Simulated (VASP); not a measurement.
# SnBi2O2 (P-3m1) in VASP: single point with PBE

Aim: the single point of SnBi2O2 with PBE.

Program: VASP 6.6.1. These are calculated values, not measurements. Logs are shortened: lines on timing, memory, paths and dates and some standing lists are left out, and cuts for length are marked.

**1. The cell of the first run**

Symmetry: P-3m1, No. 164, trigonal system. Conventional cell: a = 3.380 Å, b = 3.380 Å, c = 10.971 Å, α = 90.00°, β = 90.00°, γ = 120.00°. Sn (site symmetry -3m) has 6 O at 2.18 Å within 2.9 Å. Within 4.3 Å of Bi (site symmetry 3m) lie 9 Bi at 3.29 to 3.38 Å and 3 O at 3.74 Å. Within 2.9 Å of O (site symmetry 3m) lie 3 Sn at 2.18 Å and 3 O at 2.76 Å.

**2. Single point, PBE**

Contents of INCAR:

```
SYSTEM = SnBi2O2
PREC = Accurate
ENCUT = 600
EDIFF = 1E-6
ISMEAR = 0
SIGMA = 0.2
LREAL = .FALSE.
LASPH = .TRUE.
NELM = 120
ALGO = Normal
ISIF = 2
LWAVE = .FALSE.
LCHARG = .TRUE.
GGA = PE
LELF = .TRUE.
LVHAR = .TRUE.
NBANDS = 36
GGA_COMPAT = .FALSE.
```

Contents of KPOINTS:

```
Automatic mesh
0
G
  5 5 2
  0 0 0
```

Contents of POSCAR:

```
SnBi2O2
1.0
    3.3802410579      0.0000000000      0.0000000000
   -1.6901205289      2.9273746270      0.0000000000
    0.0000000000      0.0000000000     10.9708875317
Sn Bi O
1 2 2
Direct
    0.0000000000      0.0000000000      0.0000000000
    0.3333333333      0.6666666667      0.3791753306
    0.6666666667      0.3333333333      0.6208246694
    0.6666666667      0.3333333333      0.0886403978
    0.3333333333      0.6666666667      0.9113596022
```

Potentials or basis: VASP PAW PBE potentials, release 64 (Sn_d, Bi_d, O).

Command:

```bash
cat potpaw_PBE.64/Sn_d/POTCAR potpaw_PBE.64/Bi_d/POTCAR potpaw_PBE.64/O/POTCAR > POTCAR
mpirun -np 1 vasp_std > vasp.out
```

OUTCAR:

```text
SYSTEM = SnBi2O2
   PREC = Accurate
   ENCUT = 600
   EDIFF = 1E-6
   ISMEAR = 0
   LREAL = .FALSE.
   LASPH = .TRUE.
   NELM = 120
   ISIF = 2
   GGA = PE

 ion  position               nearest neighbor table
   1  0.000  0.000  0.000-   4 2.18   5 2.18   5 2.18   4 2.18   4 2.18   5 2.18
   2  0.333  0.667  0.379-   3 3.29   3 3.29   3 3.29
   3  0.667  0.333  0.621-   2 3.29   2 3.29   2 3.29
   4  0.667  0.333  0.089-   1 2.18   1 2.18   1 2.18
   5  0.333  0.667  0.911-   1 2.18   1 2.18   1 2.18

  LATTYP: Found a hexagonal cell.
 ALAT       =     3.3802410579
 C/A-ratio  =     3.2455932414

  Lattice vectors:

 A1 = (   3.3802410579,   0.0000000000,   0.0000000000)
 A2 = (  -1.6901205289,   2.9273746270,   0.0000000000)
 A3 = (   0.0000000000,   0.0000000000,  10.9708875317)

Analysis of symmetry for initial positions (statically):
=====================================================================
 Subroutine PRICEL returns:
 Original cell was already a primitive cell.

 Routine SETGRP: Setting up the symmetry group for a
 hexagonal supercell.

 Subroutine GETGRP returns: Found 12 space group operations
 (whereof 12 operations were pure point group operations)
 out of a pool of 24 trial point group operations.

The static configuration has the point symmetry D_3d.

Analysis of symmetry for dynamics (positions and initial velocities):
=====================================================================
 Subroutine PRICEL returns:
 Original cell was already a primitive cell.

 Routine SETGRP: Setting up the symmetry group for a
 hexagonal supercell.

 Subroutine GETGRP returns: Found 12 space group operations
 (whereof 12 operations were pure point group operations)
 out of a pool of 24 trial point group operations.

The dynamic configuration has the point symmetry D_3d.

 Subroutine INISYM returns: Found 12 space group operations
 (whereof 12 operations are pure point group operations),
 and found     1 'primitive' translations

----------------------------------------------------------------------------------------

                                     Primitive cell

  volume of cell :     108.5595

  direct lattice vectors                    reciprocal lattice vectors
     3.380241058  0.000000000  0.000000000     0.295836889  0.170801508  0.000000000
    -1.690120529  2.927374627  0.000000000     0.000000000  0.341603015  0.000000000
     0.000000000  0.000000000 10.970887532     0.000000000  0.000000000  0.091150328

  length of vectors
     3.380241058  3.380241058 10.970887532     0.341603015  0.341603015  0.091150328

  position of ions in fractional coordinates (direct lattice)
     0.000000000  0.000000000  0.000000000
     0.333333333  0.666666667  0.379175331
     0.666666667  0.333333333  0.620824669
     0.666666667  0.333333333  0.088640398
     0.333333333  0.666666667  0.911359602

  ion indices of the primitive-cell ions
   primitive index   ion index
                 1           1
                 2           2
                 3           3
                 4           4
                 5           5

----------------------------------------------------------------------------------------

 KPOINTS: Automatic mesh

Automatic generation of k-mesh.
 Grid dimensions read from file:
 generate k-points for:    5    5    2

 Generating k-lattice:

  Cartesian coordinates                     Fractional coordinates (reciprocal lattice)
     0.059167378  0.034160302  0.000000000     0.200000000  0.000000000  0.000000000
     0.000000000  0.068320603  0.000000000     0.000000000  0.200000000  0.000000000
     0.000000000  0.000000000  0.045575164     0.000000000  0.000000000  0.500000000

  Length of vectors
     0.068320603  0.068320603  0.045575164

  Shift w.r.t. Gamma in fractional coordinates (k-lattice)
     0.000000000  0.000000000  0.000000000

 Subroutine IBZKPT returns following result:
 ===========================================

 Found     10 irreducible k-points:

 Following reciprocal coordinates:
            Coordinates               Weight
  0.000000  0.000000  0.000000      1.000000
  0.200000 -0.000000  0.000000      6.000000
  0.400000  0.000000  0.000000      6.000000
  0.200000  0.200000  0.000000      6.000000
  0.400000  0.200000  0.000000      6.000000
  0.000000  0.000000  0.500000      1.000000
  0.200000 -0.000000  0.500000      6.000000
  0.400000  0.000000  0.500000      6.000000
  0.200000  0.200000  0.500000      6.000000
  0.400000  0.200000  0.500000      6.000000
   k-points           NKPTS =     10   k-points in BZ     NKDIM =     10   number of bands    NBANDS=     36
   number of dos      NEDOS =    301   number of ions     NIONS =      5
   total plane-waves  NPLWV =  70560
   dimension x,y,z NGX =    28 NGY =   28 NGZ =   90
   dimension x,y,z NGXF=    56 NGYF=   56 NGZF=  180
   ions per type =               1   2   2
   NGX,Y,Z   is equivalent  to a cutoff of  13.77, 13.77, 13.64 a.u.
   NGXF,Y,Z  is equivalent  to a cutoff of  27.54, 27.54, 27.28 a.u.
 SYSTEM =  SnBi2O2
   PREC   = accura    normal or accurate (medium, high low for compatibility)
   ISTART =      0    job   : 0-new  1-cont  2-samecut
   ICHARG =      2    charge: 1-file 2-atom 10-const
   ISPIN  =      1    spin polarized calculation?
   LNONCOLLINEAR =      F non collinear calculations
   LSORBIT =      F    spin-orbit coupling
   LASPH  =      T    aspherical Exc in radial PAW
   ENCUT  =  600.0 eV  44.10 Ry    6.64 a.u.   6.75  6.75 21.91*2*pi/ulx,y,z
   NELM   =    120;   NELMIN=  2; NELMDL= -5     # of ELM steps
   EDIFF  = 0.1E-05   stopping-criterion for ELM
   LREAL  =      F    real-space projection
   EDIFFG = 0.1E-04   stopping-criterion for IOM
   NSW    =      0    number of steps for IOM
   IBRION =     -1    ionic relax: 0-MD 1-quasi-New 2-CG
   NFREE  =      0    steps in history (QN), initial steepest desc. (CG)
   ISIF   =      2    stress and relaxation
   ISYM   =      2    0-nonsym 1-usesym 2-fastsym
   POTIM  = 0.5000    time-step for ionic-motion
   TEBEG  =    0.0;   TEEND  =   0.0 temperature during run
   PSTRESS=    0.0 pullay stress
   NELECT =      56.0000    total number of electrons
   NUPDOWN=      -1.0000    fix difference up-down
   EMIN   =  10.00;   EMAX   =-10.00  energy-range for DOS
   EFERMI =   0.00;   METHOD = LEGACY
   ISMEAR =     0;   SIGMA  =   0.20  broadening in eV -4-tet -1-fermi 0-gaus
   EFERMI_NEDOS =   21; number of points for ismear=-14 and -15
   IALGO  =     38    algorithm
   IMIX   =      4    mixing-type and parameters
     AMIX     =   0.40;   BMIX     =  1.00
     AMIX_MAG =   1.60;   BMIX_MAG =  1.00
  volume/ion in A,a.u.               =      21.71       146.52
  Fermi-wavevector in a.u.,A,eV,Ry     =   1.312950  2.481116 23.454244  1.723838
  Thomas-Fermi vector in A             =   2.443307
   LORBIT       =      0    0 simple, 1 ext, 2 COOP (PROOUT), +10 PAW based schemes
   GGA     = PE    functional components
   LHFCALC =     F    Hartree Fock is set to
   AEXX    =    0.0000 exact exchange contribution
   IVDW    =     0    specifies the selected vdW correction
   LEPSILON=     F    determine dielectric tensor
   LRPA    =     F    only Hartree local field effects (RPA)
 non-spin polarized calculation
 Gauss-broadening in eV      SIGMA  =   0.20
  energy-cutoff  :      600.00
  volume of cell :      108.56
 maximum number of plane-waves:      3668
 NGX is ok and might be reduce to    28

 number of electron      55.9999996 magnetization

 Free energy of the ion-electron system (eV)
  ---------------------------------------------------
  ext. energy  EPLUGINS =         0.00000000
  ---------------------------------------------------
  free energy    TOTEN  =       -25.39322888 eV

  energy without entropy =      -25.37631909  energy(sigma->0) =      -25.38477398

 E-fermi :   7.2242     XC(G=0): -10.0029

 val. band max:        6.7694626529   @ k =   0.2000  -0.0000   0.0000
 cond. band min:       7.3310539037   @ k =   0.2000  -0.0000   0.5000
 fundamental gap:      0.5615912507
 Fermi energy:         7.2242280660

 k-point     1 :       0.0000    0.0000    0.0000
  band No.  band energies     occupation
      1     -16.1185      2.00000
      2     -16.1185      2.00000
      3     -16.1151      2.00000
      4     -16.1151      2.00000
      5     -16.1090      2.00000
      6     -16.0946      2.00000
[... 28 lines left out ...]
     35      14.3563      0.00000
     36      14.5370      0.00000

 k-point     2 :       0.2000   -0.0000    0.0000
  band No.  band energies     occupation
      1     -16.1581      2.00000
      2     -16.1249      2.00000
      3     -16.0739      2.00000
      4     -16.0643      2.00000
      5     -16.0527      2.00000
      6     -16.0511      2.00000
[... 28 lines left out ...]
     35      13.8814      0.00000
     36      14.9598      0.00000

 k-point     3 :       0.4000    0.0000    0.0000
  band No.  band energies     occupation
      1     -16.2067      2.00000
      2     -16.1412      2.00000
      3     -16.1093      2.00000
      4     -16.0616      2.00000
      5     -16.0597      2.00000
      6     -15.9927      2.00000
[... 28 lines left out ...]
     35      13.0376      0.00000
     36      13.6997      0.00000

 k-point     4 :       0.2000    0.2000    0.0000
  band No.  band energies     occupation
      1     -16.1369      2.00000
      2     -16.1212      2.00000
      3     -16.0934      2.00000
      4     -16.0628      2.00000
      5     -16.0418      2.00000
      6     -16.0275      2.00000
[... 28 lines left out ...]
     35      14.1472      0.00000
     36      14.3459      0.00000

 k-point     5 :       0.4000    0.2000    0.0000
  band No.  band energies     occupation
      1     -16.1445      2.00000
      2     -16.1172      2.00000
      3     -16.0764      2.00000
      4     -16.0682      2.00000
      5     -16.0652      2.00000
      6     -15.9636      2.00000
[... 28 lines left out ...]
     35      13.5881      0.00000
     36      14.5104      0.00000

 k-point     6 :       0.0000    0.0000    0.5000
  band No.  band energies     occupation
      1     -16.1185      2.00000
      2     -16.1185      2.00000
      3     -16.1151      2.00000
      4     -16.1151      2.00000
      5     -16.1090      2.00000
      6     -16.0946      2.00000
[... 28 lines left out ...]
     35      14.3434      0.00000
     36      15.1169      0.00000

 k-point     7 :       0.2000   -0.0000    0.5000
  band No.  band energies     occupation
      1     -16.1581      2.00000
      2     -16.1249      2.00000
      3     -16.0739      2.00000
      4     -16.0643      2.00000
      5     -16.0527      2.00000
      6     -16.0511      2.00000
[... 28 lines left out ...]
     35      13.8658      0.00000
     36      15.0430      0.00000

 k-point     8 :       0.4000    0.0000    0.5000
  band No.  band energies     occupation
      1     -16.2067      2.00000
      2     -16.1412      2.00000
      3     -16.1091      2.00000
      4     -16.0617      2.00000
      5     -16.0597      2.00000
      6     -15.9932      2.00000
[... 28 lines left out ...]
     35      13.1680      0.00000
     36      13.6313      0.00000

 k-point     9 :       0.2000    0.2000    0.5000
  band No.  band energies     occupation
      1     -16.1369      2.00000
      2     -16.1212      2.00000
      3     -16.0934      2.00000
      4     -16.0628      2.00000
      5     -16.0418      2.00000
      6     -16.0275      2.00000
[... 28 lines left out ...]
     35      14.2849      0.00000
     36      14.3952      0.00000

 k-point    10 :       0.4000    0.2000    0.5000
  band No.  band energies     occupation
      1     -16.1445      2.00000
      2     -16.1172      2.00000
      3     -16.0764      2.00000
      4     -16.0682      2.00000
      5     -16.0651      2.00000
      6     -15.9636      2.00000
[... 28 lines left out ...]
     35      13.6755      0.00000
     36      13.8726      0.00000

------------------------ aborting loop because EDIFF is reached ----------------------------------------

  FORCE on cell =-STRESS in cart. coord.  units (eV):
  Direction    XX          YY          ZZ          XY          YZ          ZX
  --------------------------------------------------------------------------------------
  -------------------------------------------------------------------------------------
  Total        0.1873867      0.1873867      0.4152659      0.0000000     -0.0000000     -0.0000000
  in kB        2.7655503      2.7655503      6.1287104      0.0000000     -0.0000000     -0.0000000
  external PRESSURE =       3.8866037 kB  Pullay stress =       0.0000000 kB

 VOLUME and BASIS-vectors are now :
 -----------------------------------------------------------------------------
  energy-cutoff  :      600.00
  volume of cell :      108.56
      direct lattice vectors                 reciprocal lattice vectors
     3.380241058  0.000000000  0.000000000     0.295836889  0.170801508  0.000000000
    -1.690120529  2.927374627  0.000000000     0.000000000  0.341603015  0.000000000
     0.000000000  0.000000000 10.970887532     0.000000000  0.000000000  0.091150328

 POSITION                                       TOTAL-FORCE (eV/Angst)
 -----------------------------------------------------------------------------------
      0.00000      0.00000      0.00000         0.000000      0.000000      0.000000
     -0.00000      1.95158      4.15989         0.000000      0.000000     -0.006398
      1.69012      0.97579      6.81100        -0.000000      0.000000      0.006398
      1.69012      0.97579      0.97246         0.000000      0.000000      0.060054
     -0.00000      1.95158      9.99842         0.000000     -0.000000     -0.060054
 -----------------------------------------------------------------------------------
    total drift:                               -0.000000      0.000000     -0.000000

  FREE ENERGIE OF THE ION-ELECTRON SYSTEM (eV)
  ---------------------------------------------------
  free  energy   TOTEN  =       -25.3932288796 eV

  energy  without entropy=      -25.3763190898  energy(sigma->0) =      -25.38477398
```

Wall time 69 s (1 thread of Intel Xeon 8481C, shared host); peak memory 0.27 GiB.

Results:

```yaml
Free_energy: -25.3932 eV
Pressure: 0.4 GPa
Largest_force: 0.060 eV/Å
Band_gap_on_the_k_mesh: zero (bands 28 and 29 overlap by 2.11 eV)
```

Forces in eV/Å, atoms in the order of the input:
```
Sn   0.000  0.000  0.000
Bi   0.000  0.000 -0.006
Bi   0.000  0.000  0.006
O    0.000  0.000  0.060
O    0.000  0.000 -0.060
```

Stress tensor (GPa, compression positive):
```
0.28 0.00 0.00
0.00 0.28 0.00
0.00 0.00 0.61
```

Caveat: the k points lie up to 0.43 Å⁻¹ apart, too coarse for converged energies and pressures of a metal; spin-orbit coupling is left out, which moves the levels of the heavy elements.

The gap in the log of VASP goes by the Fermi energy; the results here count the filled bands.